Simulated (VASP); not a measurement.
# CoO (R3m) in VASP: a series of runs

Aim: see how the results for CoO move with the level of theory and the settings. Levels: RPBE, PBEsol, PBE. Tasks: single point.

All numbers are computed with VASP 6.6.1; they aren't measurements. Logs are shortened: lines on timing, memory, paths and dates and some standing lists are left out, and cuts for length are marked.

## 1. The cell of the first run

The structure is trigonal, space group R3m (No. 160). Conventional cell: a = 3.204 Å, b = 3.204 Å, c = 7.699 Å, α = 90.00°, β = 90.00°, γ = 120.00°. Within 2.5 Å of Co (site symmetry 3m) lie 4 O at 1.91 to 1.96 Å. Within 2.5 Å of O (site symmetry 3m) lie 4 Co at 1.91 to 1.96 Å.

## 2. Single point, RPBE, collinear spin, ferromagnetic start

INCAR

```
SYSTEM = CoO
ALGO = Normal ; EDIFF = 1E-6
ENCUT = 520 ; GGA = RP
ISIF = 2 ; ISMEAR = 0
ISPIN = 2 ; LASPH = .True.
LCHARG = .False. ; LMAXMIX = 4
LORBIT = 11 ; LREAL = .False.
LWAVE = .False. ; MAGMOM = 2 0
NBANDS = 18 ; NELM = 150
PREC = Accurate ; SIGMA = 0.1
```

KPOINTS

```
k-points
0
Gamma
  10 10 10
  0 0 0
```

POSCAR

```
CoO
1.0
    1.6022198417      0.9250420569      2.5664708903
   -1.6022198417      0.9250420569      2.5664708903
    0.0000000000     -1.8500841138      2.5664708903
Co O
1 1
Direct
    0.9989783200      0.9989783200      0.9989783200
    0.7510210300      0.7510210300      0.7510210300
```

Potentials or basis: VASP PAW PBE potentials, release 64 (Co, O).

Started as:

```bash
$ cat potpaw_PBE.64/Co/POTCAR potpaw_PBE.64/O/POTCAR > POTCAR
$ mpirun -np 1 vasp_std > vasp.out
```

OUTCAR:

```text
SYSTEM = CoO
   EDIFF = 1E-6
   ENCUT = 520
   GGA = RP
   ISIF = 2
   ISMEAR = 0
   ISPIN = 2
   LASPH = .True.
   LORBIT = 11
   LREAL = .False.
   NELM = 150
   PREC = Accurate

 ion  position               nearest neighbor table
   1  0.999  0.999  0.999-   2 1.91   2 1.96   2 1.96   2 1.96
   2  0.751  0.751  0.751-   1 1.91   1 1.96   1 1.96   1 1.96

  LATTYP: Found a trigonal (rhomboedric) cell.
 ALAT       =     3.1637926700
 COS(alpha) =     0.4870699110

  Lattice vectors:

 A1 = (   1.6022198417,   0.9250420569,   2.5664708903)
 A2 = (  -1.6022198417,   0.9250420569,   2.5664708903)
 A3 = (   0.0000000000,  -1.8500841138,   2.5664708903)

Analysis of symmetry for initial positions (statically):
=====================================================================
 Subroutine PRICEL returns:
 Original cell was already a primitive cell.

 Routine SETGRP: Setting up the symmetry group for a
 trigonal (rhombohedral) supercell.

 Subroutine GETGRP returns: Found  6 space group operations
 (whereof  6 operations were pure point group operations)
 out of a pool of 12 trial point group operations.

The static configuration has the point symmetry C_3v.

Analysis of symmetry for dynamics (positions and initial velocities):
=====================================================================
 Subroutine PRICEL returns:
 Original cell was already a primitive cell.

 Routine SETGRP: Setting up the symmetry group for a
 trigonal (rhombohedral) supercell.

 Subroutine GETGRP returns: Found  6 space group operations
 (whereof  6 operations were pure point group operations)
 out of a pool of 12 trial point group operations.

The dynamic configuration has the point symmetry C_3v.

Analysis of structural, dynamic, and magnetic symmetry:
=====================================================================
 Subroutine PRICEL returns:
 Original cell was already a primitive cell.

 Routine SETGRP: Setting up the symmetry group for a
 trigonal (rhombohedral) supercell.

 Subroutine GETGRP returns: Found  6 space group operations
 (whereof  6 operations were pure point group operations)
 out of a pool of 12 trial point group operations.

The overall configuration has the point symmetry C_3v.

 Subroutine INISYM returns: Found  6 space group operations
 (whereof  6 operations are pure point group operations),
 and found     1 'primitive' translations

----------------------------------------------------------------------------------------
[... 115 lines left out ...]
  Fermi-wavevector in a.u.,A,eV,Ry     =   1.423360  2.689761 27.564786  2.025955
  Thomas-Fermi vector in A             =   2.543966
   LORBIT       =     11    0 simple, 1 ext, 2 COOP (PROOUT), +10 PAW based schemes
   GGA     = RP    functional components
   LHFCALC =     F    Hartree Fock is set to
   AEXX    =    0.0000 exact exchange contribution
   IVDW    =     0    specifies the selected vdW correction
   LEPSILON=     F    determine dielectric tensor
   LRPA    =     F    only Hartree local field effects (RPA)
 spin polarized calculation
 Gauss-broadening in eV      SIGMA  =   0.10
  energy-cutoff  :      520.00
  volume of cell :       22.82
 maximum number of plane-waves:       628
   NGX = 11   NGY = 11   NGZ = 11

 number of electron      15.0000010 magnetization       2.7872018

 Free energy of the ion-electron system (eV)
  ---------------------------------------------------
  ext. energy  EPLUGINS =         0.00000000
  ---------------------------------------------------
  free energy    TOTEN  =       -12.53343017 eV

  energy without entropy =      -12.52554820  energy(sigma->0) =      -12.52948918

 E-fermi :   6.1944     XC(G=0): -10.9990

 val. band max:        6.1909057578   @ k =  -0.3000   0.5000   0.1000
 cond. band min:       6.1962919280   @ k =   0.2000   0.2000   0.1000
 fundamental gap:      0.0053861702
 Fermi energy:         6.1943738659

 spin component 1

 k-point     1 :       0.0000    0.0000    0.0000
  band No.  band energies     occupation
      1     -13.9031      1.00000
      2      -0.0032      1.00000
      3       0.0534      1.00000
      4       0.0534      1.00000
      5       3.9863      1.00000
      6       3.9863      1.00000
[... 493 lines left out ...]
     17      32.9928      0.00000
     18      34.8942      0.00000

 [... further k-points ...]

 spin component 2

 k-point     1 :       0.0000    0.0000    0.0000
  band No.  band energies     occupation
      1     -13.3779      1.00000
      2       1.2342      1.00000
      3       1.3169      1.00000
      4       1.3169      1.00000
      5       5.6512      1.00000
      6       5.6512      1.00000
[... 493 lines left out ...]
     17      33.4839      0.00000
     18      35.3963      0.00000

 [... further k-points ...]

------------------------ aborting loop because EDIFF is reached ----------------------------------------

  FORCE on cell =-STRESS in cart. coord.  units (eV):
  Direction    XX          YY          ZZ          XY          YZ          ZX
  --------------------------------------------------------------------------------------
  -------------------------------------------------------------------------------------
  Total        0.5024175      0.5024175      1.3113127      0.0000000      0.0000000      0.0000000
  in kB       35.2698973     35.2698973     92.0546375      0.0000000      0.0000000      0.0000000
  external PRESSURE =      54.1981441 kB  Pullay stress =       0.0000000 kB

 VOLUME and BASIS-vectors are now :
 -----------------------------------------------------------------------------
  energy-cutoff  :      520.00
  volume of cell :       22.82
      direct lattice vectors                 reciprocal lattice vectors
     1.602219842  0.925042057  2.566470890     0.312067038  0.180171988  0.129880037
    -1.602219842  0.925042057  2.566470890    -0.312067038  0.180171988  0.129880037
     0.000000000 -1.850084114  2.566470890     0.000000000 -0.360343977  0.129880037

 POSITION                                       TOTAL-FORCE (eV/Angst)
 -----------------------------------------------------------------------------------
      0.00000      0.00000      7.69155         0.000000     -0.000000      0.288290
      0.00000      0.00000      5.78242         0.000000      0.000000     -0.288290
 -----------------------------------------------------------------------------------
    total drift:                                0.000000      0.000000     -0.000093

  FREE ENERGIE OF THE ION-ELECTRON SYSTEM (eV)
  ---------------------------------------------------
  free  energy   TOTEN  =       -12.5334301711 eV

  energy  without entropy=      -12.5255481961  energy(sigma->0) =      -12.52948918

 total charge

# of ion       s       p       d       tot
------------------------------------------
    1        0.347   0.450   7.207   8.004
    2        1.557   3.452   0.000   5.009
--------------------------------------------------
tot          1.904   3.902   7.207  13.013

 magnetization (x)

# of ion       s       p       d       tot
------------------------------------------
    1        0.019   0.050   2.334   2.403
    2        0.021   0.276   0.000   0.296
--------------------------------------------------
tot          0.039   0.326   2.334   2.699
```

stdout:

```text
POSCAR found type information on POSCAR CoO
 POSCAR found :  2 types and       2 ions
 scaLAPACK will be used
 -----------------------------------------------------------------------------
|                                                                             |
|                                                                             |
|     You enforced a specific xc type in the INCAR file but a different       |
|     I HOPE YOU KNOW WHAT YOU ARE DOING!                                     |
|                                                                             |
 -----------------------------------------------------------------------------

 LDA part: xc-table for (Slater+PW92), standard interpolation
 POSCAR, INCAR and KPOINTS ok, starting setup
 FFT: planning ... GRIDC
 FFT: planning ... GRID_SOFT
 FFT: planning ... GRID
 WAVECAR not read
 entering main loop
```

It took 3.8 min on 1 thread of Intel Xeon 8259CL, shared host; peak memory 0.2 GiB.

Results:

```yaml
Free_energy: -12.5334 eV
Pressure: 5.4 GPa
Largest_force: 0.288 eV/Å
Net_moment: 2.79 μB per cell
Site_moments: Co +2.40; O +0.30 μB
Valence_electrons_inside_the_program's_atomic_spheres: Co 8.00; O 5.01
```

Forces in eV/Å, atoms in the order of the input:
```
Co   0.000  0.000  0.288
O    0.000  0.000 -0.288
```

Stress tensor (GPa, compression positive):
```
3.53 0.00 0.00
0.00 3.53 0.00
0.00 0.00 9.21
```

Caveat: the stress differs along the axes, from 4 to 9 GPa; the PAW data sets were made with another functional, which shifts forces and pressure a little; a cell with one magnetic atom can't hold antiferromagnetic order, which such compounds often take; semilocal functionals often make such compounds metallic where correlation or magnetic order opens a gap, which also shifts bond lengths. With open d or f shells a metallic result of RPBE can be an artefact of self-interaction; +U or a hybrid may open a gap.

## 3. Single point, PBEsol, collinear spin, ferromagnetic start

INCAR

```
ALGO = Normal
EDIFF = 1E-6
ENCUT = 1340
GGA = PS
GGA_COMPAT = False
ISIF = 2
ISMEAR = -1
ISPIN = 2
LASPH = True
LCHARG = False
LMAXMIX = 4
LORBIT = 11
LREAL = False
LWAVE = False
MAGMOM = 2 0
NBANDS = 22
NELM = 200
PREC = Accurate
SIGMA = 0.05
```

KPOINTS

```
k-points
0
Gamma
  6 6 6
```

POSCAR is that of step 2.

Potentials or basis: VASP PAW PBE potentials, release 64 (Co_sv, O_h).

Started as:

```bash
$ cat potpaw_PBE.64/Co_sv/POTCAR potpaw_PBE.64/O_h/POTCAR > POTCAR
$ mpirun -np 1 vasp_std > vasp.out
```

It took 3.3 min on 1 thread of AMD EPYC 7R43 (Zen 3), shared host; peak memory 0.3 GiB.

Results (log left out):

- Free energy: -14.3107 eV
- Pressure: -8.5 GPa
- Largest force: 0.210 eV/Å
- Net moment: 2.74 μB per cell
- Site moments: Co +2.30; O +0.23 μB
- Valence electrons inside the program's atomic spheres: Co 14.94; O 3.32

Forces on the atoms (eV/Å):
```
Co   0.000  0.000  0.210
O    0.000  0.000 -0.210
```

Stress tensor (GPa, compression positive):
```
-10.15   0.00   0.00
  0.00 -10.15   0.00
  0.00   0.00  -5.17
```

Levels at points of the mesh, in eV from the Fermi level:
Spin up:
| k point | band 11 | band 12 | band 13 | band 14 | band 15 | band 16 |
| --- | --- | --- | --- | --- | --- | --- |
| (0.00, 0.00, 0.00) | 0.01 | 0.26 | 0.26 | 0.42 | 13.82 | 13.82 |
| (0.50, 0.00, 0.00) | -2.20 | -0.54 | -0.48 | 5.55 | 6.80 | 13.37 |
| (0.50, 0.50, 0.00) | -1.83 | -1.68 | -1.59 | 5.08 | 9.79 | 10.90 |
| (0.50, 0.50, 0.50) | -2.23 | -0.66 | -0.66 | 5.52 | 7.12 | 13.27 |
Spin down:
| k point | band 6 | band 7 | band 8 | band 9 | band 10 | band 11 | band 12 | band 13 | band 14 | band 15 |
| --- | --- | --- | --- | --- | --- | --- | --- | --- | --- | --- |
| (0.00, 0.00, 0.00) | -5.12 | -5.04 | -5.04 | -0.46 | -0.46 | 0.48 | 2.50 | 2.50 | 2.60 | 14.29 |
| (0.50, 0.00, 0.00) | -6.62 | -4.86 | -4.84 | -0.26 | -0.24 | 0.15 | 1.65 | 1.68 | 6.01 | 7.53 |
| (0.50, 0.50, 0.00) | -6.66 | -4.59 | -4.56 | -0.95 | -0.07 | 0.06 | 0.79 | 0.87 | 6.05 | 10.46 |
| (0.50, 0.50, 0.50) | -6.59 | -4.79 | -4.79 | -0.22 | -0.22 | -0.01 | 1.52 | 1.52 | 5.96 | 7.88 |

Caveat: the k points lie up to 0.40 Å⁻¹ apart; the PAW data sets were made with another functional, which shifts forces and pressure a little; a cell with one magnetic atom can't hold antiferromagnetic order, which such compounds often take; semilocal functionals often make such compounds metallic where correlation or magnetic order opens a gap, which also shifts bond lengths.

## 4. Single point, PBE

INCAR

```
SYSTEM = CoO
PREC = Accurate
ENCUT = 700
EDIFF = 1E-6
ISMEAR = -1
SIGMA = 0.05
LREAL = .FALSE.
LASPH = .TRUE.
NELM = 120
ALGO = Normal
ISIF = 2
LWAVE = .FALSE.
LCHARG = .FALSE.
GGA = PE
NBANDS = 18
GGA_COMPAT = .FALSE.
```

KPOINTS

```
regular mesh
0
G
  10 10 10
  0 0 0
```

POSCAR is that of step 3.

Potentials or basis: VASP PAW PBE potentials, release 64 (Co_sv, O).

Started as:

```bash
$ cat potpaw_PBE.64/Co_sv/POTCAR potpaw_PBE.64/O/POTCAR > POTCAR
$ mpirun -np 1 vasp_std > vasp.out
```

Run time: 35 s. Hardware: 1 thread of Intel Xeon 6975P-C (Granite Rapids), shared host; peak memory 0.2 GiB.

Results (log left out):

```
Free energy            : -13.0811 eV
Pressure               : -14.8 GPa
Largest force          : 0.200 eV/Å
Band gap on the k mesh : zero (an odd number of electrons rules out a gap without spin polarisation)
```

Forces in eV/Å, atoms in the order of the input:
```
Co   0.000  0.000  0.200
O    0.000  0.000 -0.200
```

Stress tensor (GPa, compression positive):
```
-15.60   0.00   0.00
  0.00 -15.60   0.00
  0.00   0.00 -13.08
```

Levels at points of the mesh, in eV from the Fermi level:
```tsv
k point	band 8	band 9	band 10	band 11	band 12	band 13	band 14	band 15
(0.00, 0.00, 0.00)	-5.93	-1.29	-1.29	0.13	1.19	1.19	1.28	14.07
(0.50, 0.00, 0.00)	-5.70	-1.14	-1.11	-1.10	0.40	0.44	5.74	6.91
(0.50, 0.50, 0.00)	-5.37	-1.95	-0.93	-0.78	-0.49	-0.41	5.52	9.93
(0.50, 0.50, 0.50)	-5.63	-1.23	-1.13	-1.13	0.30	0.30	5.70	7.26
```

Caveat: the cell stands under tension; an odd number of electrons without spin polarisation forces a metal; a magnetic or distorted state may lie lower; the run has no spin polarisation; semilocal functionals often make such compounds metallic where correlation or magnetic order opens a gap, which also shifts bond lengths. With open d or f shells a metallic result of PBE can be an artefact of self-interaction; +U or a hybrid may open a gap.

## 5. Single point, PBE, collinear spin, ferromagnetic start

INCAR

```
SYSTEM = CoO
PREC = Accurate
ENCUT = 1340
EDIFF = 1E-6
ISMEAR = -1
SIGMA = 0.05
LREAL = .FALSE.
LASPH = .TRUE.
NELM = 200
ALGO = Normal
ISIF = 2
LWAVE = .FALSE.
LCHARG = .TRUE.
ISPIN = 2
MAGMOM = 2.5 0
LORBIT = 11
NUPDOWN = 2.5
LMAXMIX = 4
GGA = PE
LELF = .TRUE.
LVHAR = .TRUE.
NBANDS = 22
GGA_COMPAT = .FALSE.
```

KPOINTS

```
Automatic mesh
0
G
  9 9 9
  0 0 0
```

POSCAR is that of step 4.

Potentials or basis: VASP PAW PBE potentials, release 64 (Co_sv, O_h).

Started as:

```bash
$ cat potpaw_PBE.64/Co_sv/POTCAR potpaw_PBE.64/O_h/POTCAR > POTCAR
$ mpirun -np 1 vasp_std > vasp.out
```

It took 4.5 min on 1 thread of Intel Xeon Platinum 8488C (Sapphire Rapids), shared host; peak memory 0.46 GiB.

It converged, with:

| Property | Result |
| --- | --- |
| Free energy | -13.4538 eV |
| Pressure | -2.8 GPa |
| Largest force | 0.217 eV/Å |
| Net moment | 2.50 μB per cell |
| Site moments | Co +2.14; O +0.18 μB |
| Valence electrons inside the program's atomic spheres | Co 14.95; O 3.34 |

Forces in eV/Å, atoms in the order of the input:
```
Co   0.000  0.000  0.217
O    0.000  0.000 -0.217
```

Stress tensor (GPa, compression positive):
```
-4.41  0.00  0.00
 0.00 -4.41  0.00
 0.00  0.00  0.35
```

Caveat: the total moment is fixed, so each spin has its own Fermi level and the state may be an excited one; a cell with one magnetic atom can't hold antiferromagnetic order, which such compounds often take.

## 6. Overview

| level | potentials or basis | spin | fixed moment (μB) | k mesh | cutoff (eV) | smearing | gap on the mesh (eV) | pressure (GPa) | moment (μB) | largest force (eV/Å) |
| --- | --- | --- | --- | --- | --- | --- | --- | --- | --- | --- |
| RPBE | VASP PAW PBE potentials, release 64 (Co, O) | collinear, ferromagnetic start | - | 10 × 10 × 10 | 520 | gaussian 0.1 eV | none | 5.4 | 2.79 | 0.29 |
| PBEsol | VASP PAW PBE potentials, release 64 (Co_sv, O_h) | collinear, ferromagnetic start | - | 6 × 6 × 6 | 1340 | fermi-dirac 0.05 eV | none | -8.5 | 2.74 | 0.21 |
| PBE | VASP PAW PBE potentials, release 64 (Co_sv, O) | off | - | 10 × 10 × 10 | 700 | fermi-dirac 0.05 eV | none | -14.8 | - | 0.20 |
| PBE | VASP PAW PBE potentials, release 64 (Co_sv, O_h) | collinear, ferromagnetic start | 2.5 | 9 × 9 × 9 | 1340 | fermi-dirac 0.05 eV | - | -2.8 | 2.50 | 0.22 |

Alike in all rows: task single point; cell as given.

Caveats: some runs use coarse meshes; a cell with one magnetic atom can't hold antiferromagnetic order, which such compounds often take (at least some runs); semilocal functionals often make such compounds metallic where correlation or magnetic order opens a gap, which also shifts bond lengths (at least some runs); the PAW data sets were made with another functional, which shifts forces and pressure a little (at least some runs); the stress differs along the axes, from 4 to 9 GPa (at least some runs); the cell stands under tension (at least some runs); an odd number of electrons without spin polarisation forces a metal (at least some runs); a magnetic or distorted state may lie lower (at least some runs).

Absolute energies hang on the potentials; compare differences alone.

The gap in the log of VASP goes by the Fermi energy; the results here count the filled bands.